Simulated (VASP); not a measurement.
A run of VASP 6.6.1 is set up as follows.

The input INCAR:

```
  PREC = Accurate
  ENCUT = 600
  EDIFF = 1E-6
  ISMEAR = -1
  SIGMA = 0.08
  LREAL = F
  LASPH = T
  NELM = 100
  ALGO = Normal
  ISIF = 3
  LWAVE = F
  LCHARG = F
  GGA = PE
  IBRION = 2
  NSW = 100
  EDIFFG = -0.005
```

KPOINTS

```
Automatic mesh
0
Gamma
  10 10 10
```

File POSCAR:

```
Bi2W
1.0
    0.0000000000      3.4039354034      3.4039354034
    3.4039354034      0.0000000000      3.4039354034
    3.4039354034      3.4039354034      0.0000000000
W Bi
1 2
Direct
    0.0000000000      0.0000000000      0.0000000000
    0.2500000000      0.2500000000      0.2500000000
    0.7500000000      0.7500000000      0.7500000000
```

Potentials or basis: VASP PAW PBE potentials, release 64 (W_sv, Bi_d).

Run with:

```console
$ cat potpaw_PBE.64/W_sv/POTCAR potpaw_PBE.64/Bi_d/POTCAR > POTCAR
$ mpirun -np 1 vasp_std > vasp.out
```

(1) Predict the relaxed volume.

(2) What does it give for the space group after relaxing (to 0.1 Å)?

(3) Predict the band gap on the k mesh.

(4) What does it give for the relaxed cell?

Answers

(1) 27.26 Å³/atom.

(2) Fm-3m (No. 225).

(3) zero (bands 22 and 23 overlap by 1.96 eV).

(4) a = 4.872 Å, b = 4.872 Å, c = 4.872 Å, α = 60.00°, β = 60.00°, γ = 60.00°.

Caveat: spin-orbit coupling is left out, which moves the levels of the heavy elements.

Timing: the PBE cell relaxation behind this (3 atoms in its input) took 3.1 min of wall time on one MPI rank of Intel Xeon 8481C. The host was shared with other jobs, which can slow a run.
